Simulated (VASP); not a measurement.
# TiTe2 (P-3m1) in VASP: further runs

Runs on TiTe2. Level: PBE. Tasks: single point, relaxation of cell and atoms.

All numbers are computed with VASP 6.6.1; they aren't measurements. Logs are shortened: lines on timing, memory, paths and dates and some standing lists are left out, and cuts for length are marked.

## 1. The cell of the first run

It takes space group P-3m1 (No. 164, trigonal). The conventional cell has a = 3.723 Å, b = 3.723 Å, c = 6.499 Å, α = 90.00°, β = 90.00°, γ = 120.00°. Within 3.8 Å of Ti (site symmetry -3m) lie 6 Te at 2.76 Å and 6 Ti at 3.72 Å. Te (site symmetry 3m) has 3 Ti at 2.76 Å and 9 Te at 3.72 Å within 3.8 Å.

## 2. Single point, PBE

INCAR

```
SYSTEM = TiTe2
PREC = Accurate
ENCUT = 520
EDIFF = 1E-6
ISMEAR = 0
SIGMA = 0.03
LREAL = .False.
LASPH = .True.
NELM = 80
ALGO = Normal
ISIF = 2
LWAVE = .False.
LCHARG = .False.
GGA = PE
NBANDS = 19
```

KPOINTS

```
Automatic mesh
0
Gamma
  12 12 8
  0 0 0
```

POSCAR

```
TiTe2
1.0
    3.7231245464      0.0000000000      0.0000000000
   -1.8615622732      3.2243204387      0.0000000000
    0.0000000000      0.0000000000      6.4991069129
Ti Te
1 2
Direct
    0.0000000000      0.0000000000      0.0000000000
    0.3333333333      0.6666666667      0.2662975837
    0.6666666667      0.3333333333      0.7337024163
```

Potentials or basis: VASP PAW PBE potentials, release 64 (Ti_sv, Te).

Launch:

```
> cat potpaw_PBE.64/Ti_sv/POTCAR potpaw_PBE.64/Te/POTCAR > POTCAR
> mpirun -np 1 vasp_std > vasp.out
```

OUTCAR:

```text
SYSTEM = TiTe2
   PREC = Accurate
   ENCUT = 520
   EDIFF = 1E-6
   ISMEAR = 0
   LREAL = .False.
   LASPH = .True.
   NELM = 80
   ISIF = 2
   GGA = PE

 ion  position               nearest neighbor table
   1  0.000  0.000  0.000-   2 2.76   3 2.76   3 2.76   2 2.76   3 2.76   2 2.76
   2  0.333  0.667  0.266-   1 2.76   1 2.76   1 2.76
   3  0.667  0.333  0.734-   1 2.76   1 2.76   1 2.76

  LATTYP: Found a hexagonal cell.
 ALAT       =     3.7231245464
 C/A-ratio  =     1.7456055611

  Lattice vectors:

 A1 = (   3.7231245464,   0.0000000000,   0.0000000000)
 A2 = (  -1.8615622732,   3.2243204387,   0.0000000000)
 A3 = (   0.0000000000,   0.0000000000,   6.4991069129)

Analysis of symmetry for initial positions (statically):
=====================================================================
 Subroutine PRICEL returns:
 Original cell was already a primitive cell.

 Routine SETGRP: Setting up the symmetry group for a
 hexagonal supercell.

 Subroutine GETGRP returns: Found 12 space group operations
 (whereof 12 operations were pure point group operations)
 out of a pool of 24 trial point group operations.

The static configuration has the point symmetry D_3d.

Analysis of symmetry for dynamics (positions and initial velocities):
=====================================================================
 Subroutine PRICEL returns:
 Original cell was already a primitive cell.

 Routine SETGRP: Setting up the symmetry group for a
 hexagonal supercell.

 Subroutine GETGRP returns: Found 12 space group operations
 (whereof 12 operations were pure point group operations)
 out of a pool of 24 trial point group operations.

The dynamic configuration has the point symmetry D_3d.

 Subroutine INISYM returns: Found 12 space group operations
 (whereof 12 operations are pure point group operations),
 and found     1 'primitive' translations

----------------------------------------------------------------------------------------

                                     Primitive cell

  volume of cell :      78.0188

  direct lattice vectors                    reciprocal lattice vectors
     3.723124546  0.000000000  0.000000000     0.268591606  0.155071436  0.000000000
    -1.861562273  3.224320439  0.000000000     0.000000000  0.310142872  0.000000000
     0.000000000  0.000000000  6.499106913     0.000000000  0.000000000  0.153867295

  length of vectors
     3.723124546  3.723124546  6.499106913     0.310142872  0.310142872  0.153867295
[... 82 lines left out ...]
   NELM   =     80;   NELMIN=  2; NELMDL= -5     # of ELM steps
   EDIFF  = 0.1E-05   stopping-criterion for ELM
   LREAL  =      F    real-space projection
   EDIFFG = 0.1E-04   stopping-criterion for IOM
   NSW    =      0    number of steps for IOM
   IBRION =     -1    ionic relax: 0-MD 1-quasi-New 2-CG
   NFREE  =      0    steps in history (QN), initial steepest desc. (CG)
   ISIF   =      2    stress and relaxation
   ISYM   =      2    0-nonsym 1-usesym 2-fastsym
   POTIM  = 0.5000    time-step for ionic-motion
   TEBEG  =    0.0;   TEEND  =   0.0 temperature during run
   PSTRESS=    0.0 pullay stress
   NELECT =      24.0000    total number of electrons
   NUPDOWN=      -1.0000    fix difference up-down
   EMIN   =  10.00;   EMAX   =-10.00  energy-range for DOS
   EFERMI =   0.00;   METHOD = LEGACY
   ISMEAR =     0;   SIGMA  =   0.03  broadening in eV -4-tet -1-fermi 0-gaus
   EFERMI_NEDOS =   21; number of points for ismear=-14 and -15
   IALGO  =     38    algorithm
   IMIX   =      4    mixing-type and parameters
     AMIX     =   0.40;   BMIX     =  1.00
     AMIX_MAG =   1.60;   BMIX_MAG =  1.00
  volume/ion in A,a.u.               =      26.01       175.50
  Fermi-wavevector in a.u.,A,eV,Ry     =   1.105127  2.088387 16.616866  1.221305
  Thomas-Fermi vector in A             =   2.241609
   LORBIT       =      0    0 simple, 1 ext, 2 COOP (PROOUT), +10 PAW based schemes
   GGA     = PE    functional components
   LHFCALC =     F    Hartree Fock is set to
   AEXX    =    0.0000 exact exchange contribution
   IVDW    =     0    specifies the selected vdW correction
   LEPSILON=     F    determine dielectric tensor
   LRPA    =     F    only Hartree local field effects (RPA)
 non-spin polarized calculation
 Gauss-broadening in eV      SIGMA  =   0.03
  energy-cutoff  :      520.00
  volume of cell :       78.02
 maximum number of plane-waves:      2117
   NGX = 13   NGY = 13   NGZ = 25

 number of electron      24.0000000 magnetization

 Free energy of the ion-electron system (eV)
  ---------------------------------------------------
  ext. energy  EPLUGINS =         0.00000000
  ---------------------------------------------------
  free energy    TOTEN  =       -16.18779093 eV

  energy without entropy =      -16.18732608  energy(sigma->0) =      -16.18755851

 E-fermi :   7.1994     XC(G=0): -10.0045

 val. band max:        7.1943538474   @ k =   0.4167   0.0000   0.2500
 cond. band min:       7.2037162230   @ k =   0.0000   0.2500   0.1250
 fundamental gap:      0.0093623755
 Fermi energy:         7.1993829207

 k-point     1 :       0.0000    0.0000    0.0000
  band No.  band energies     occupation
      1     -50.2386      2.00000
      2     -26.5009      2.00000
      3     -26.5009      2.00000
      4     -26.4589      2.00000
      5      -5.3911      2.00000
      6      -3.8540      2.00000
[... 505 lines left out ...]
      6      -3.7532      2.00000
[... 11 lines left out ...]
     18      13.2274      0.00000
     19      13.9754      0.00000

 [... further k-points ...]

------------------------ aborting loop because EDIFF is reached ----------------------------------------

  FORCE on cell =-STRESS in cart. coord.  units (eV):
  Direction    XX          YY          ZZ          XY          YZ          ZX
  --------------------------------------------------------------------------------------
  -------------------------------------------------------------------------------------
  Total        0.9597833      0.9597833      0.9692786      0.0000000      0.0000000      0.0000000
  in kB       19.7098967     19.7098967     19.9048900      0.0000000      0.0000000      0.0000000
  external PRESSURE =      19.7748944 kB  Pullay stress =       0.0000000 kB

 VOLUME and BASIS-vectors are now :
 -----------------------------------------------------------------------------
  energy-cutoff  :      520.00
  volume of cell :       78.02
      direct lattice vectors                 reciprocal lattice vectors
     3.723124546  0.000000000  0.000000000     0.268591606  0.155071436  0.000000000
    -1.861562273  3.224320439  0.000000000     0.000000000  0.310142872  0.000000000
     0.000000000  0.000000000  6.499106913     0.000000000  0.000000000  0.153867295

 POSITION                                       TOTAL-FORCE (eV/Angst)
 -----------------------------------------------------------------------------------
      0.00000      0.00000      0.00000         0.000000      0.000000      0.000000
     -0.00000      2.14955      1.73070        -0.000000      0.000000      0.011262
      1.86156      1.07477      4.76841         0.000000      0.000000     -0.011262
 -----------------------------------------------------------------------------------
    total drift:                               -0.000000      0.000000     -0.000000

  FREE ENERGIE OF THE ION-ELECTRON SYSTEM (eV)
  ---------------------------------------------------
  free  energy   TOTEN  =       -16.1877909342 eV

  energy  without entropy=      -16.1873260777  energy(sigma->0) =      -16.18755851
```

stdout:

```text
POSCAR found type information on POSCAR TiTe
 POSCAR found :  2 types and       3 ions
 scaLAPACK will be used
 LDA part: xc-table for (Slater+PW92), standard interpolation
 POSCAR, INCAR and KPOINTS ok, starting setup
 FFT: planning ... GRIDC
 FFT: planning ... GRID_SOFT
 FFT: planning ... GRID
 WAVECAR not read
 entering main loop
```

Wall time 5.4 min (1 thread of AMD EPYC 7R13, shared host); peak memory 0.33 GiB.

What came out:

| Quantity | Value |
| --- | --- |
| Free energy | -16.1878 eV |
| Pressure | 2.0 GPa |
| Largest force | 0.011 eV/Å |
| Band gap on the k mesh | zero (bands 12 and 13 overlap by 0.78 eV) |

Forces on the atoms (eV/Å):
```
Ti   0.000  0.000  0.000
Te   0.000  0.000  0.011
Te   0.000  0.000 -0.011
```

Caveat: spin-orbit coupling is left out, which moves the levels of the heavy elements; this functional lacks dispersion, which binds layers or chains, so the pressure and a relaxed spacing across them are unreliable.

[end of part 1 of 2]
